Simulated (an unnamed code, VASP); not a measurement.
## B2Pd3Pt in VASP and in the unnamed code

The input INCAR:

```
SYSTEM = B2Pd3Pt
  PREC = Accurate
  ENCUT = 630
  EDIFF = 1E-7
  ISMEAR = 0
  SIGMA = 0.2
  LREAL = .FALSE.
  LASPH = .TRUE.
  NELM = 120
  ALGO = Normal
  ISIF = 3
  LWAVE = .FALSE.
  LCHARG = .FALSE.
  GGA = PE
  IBRION = 2
  NSW = 36
  EDIFFG = -0.08
  GGA_COMPAT = .FALSE.
  NELMIN = 4
```

File KPOINTS:

```
regular mesh
0
G
  4 5 3
  0 0 0
```

POSCAR

```
B2Pd3Pt
1.0
    4.7000000000      0.0000000000      0.0000000000
    0.0000000000      3.1000000000      0.0000000000
    0.0000000000      0.0000000000      5.1500000000
B Pd Pt
2 3 1
Direct
    0.0000000000      0.0000000000      0.0000000000
    0.5000000000      0.5000000000      0.5000000000
    0.2400000000      0.5000000000      0.8400000000
    0.7600000000      0.5000000000      0.1600000000
    0.7400000000      0.0000000000      0.6600000000
    0.2600000000      0.0000000000      0.3400000000
```

Input for the unnamed code:

```yaml
crystal:
  lattice:
    - [4.7, 0.0, 0.0]
    - [0.0, 3.1, 0.0]
    - [0.0, 0.0, 5.15]
  atoms:
    - { symbol: B, position: [0.0, 0.0, 0.0] }
    - { symbol: B, position: [0.5, 0.5, 0.5] }
    - { symbol: Pd, position: [0.24, 0.5, 0.84] }
    - { symbol: Pd, position: [0.76, 0.5, 0.16] }
    - { symbol: Pd, position: [0.74, 0.0, 0.66] }
    - { symbol: Pt, position: [0.26, 0.0, 0.34] }
basis:
  ecutwfc: 420
kpoints:
  mp_grid: { grid: [4, 5, 3] }
hamiltonian:
  xc: pbe
scf:
  occupations: { method: gaussian, width: 0.2 }
  lower_state_search: "off"
output:
  forces: true
  stress: true
  eigenvalues: true
relax:
  adjacent_minimum: "off"
  f_tol: 0.08
  max_steps: 16
  cell: { stress_tol: 0.8 }
```

Alike in both runs: task relaxation of cell and atoms; functional PBE; k mesh 4 × 5 × 3; occupations gaussian, width 0.2 eV; no spin polarisation.

|  | VASP | unnamed code |
| --- | --- | --- |
| version | VASP 6.6.1 | unnamed code |
| potentials or method | VASP PAW PBE potentials, release 64 (B, Pd_sv_GW, Pt_sv_GW) | scalar-relativistic, plane waves, PAW |
| plane-wave cutoff (eV) | 630 | 420 |
| valence electrons in the cell | 78 | 78 |

|  | VASP | unnamed code | unnamed code less VASP |
| --- | --- | --- | --- |
| gap on the k mesh at the Fermi level, each at its own relaxed structure (eV) | none | none | - |
| relaxed volume (Å³/atom) | 13.00 | 13.02 | +0.020 |
| relaxed length of the cell vector where the two differ most in proportion (Å) | 4.732 | 4.657 | -0.0749 |

A gap of «none» marks a metal or a gap that the smearing closes.

The k mesh is coarse, so the values compare programs but aren't converged. Neither program's run includes spin-orbit coupling.

Run times:

- unnamed code: 25 s of wall time on 1 thread of an Intel Xeon 6975P-C (Granite Rapids), started by `dft run input.yaml --threads 1 --pin off --max-ram 2560MiB --backend cpu --events-out ev --progress --plain --runs-dir out`.

Each time is that of a single run on a host shared with other jobs, which can slow it. The unnamed code's time covers its whole relaxation, of 5 steps. The unnamed code was a development build. These times show the scale of the cost.
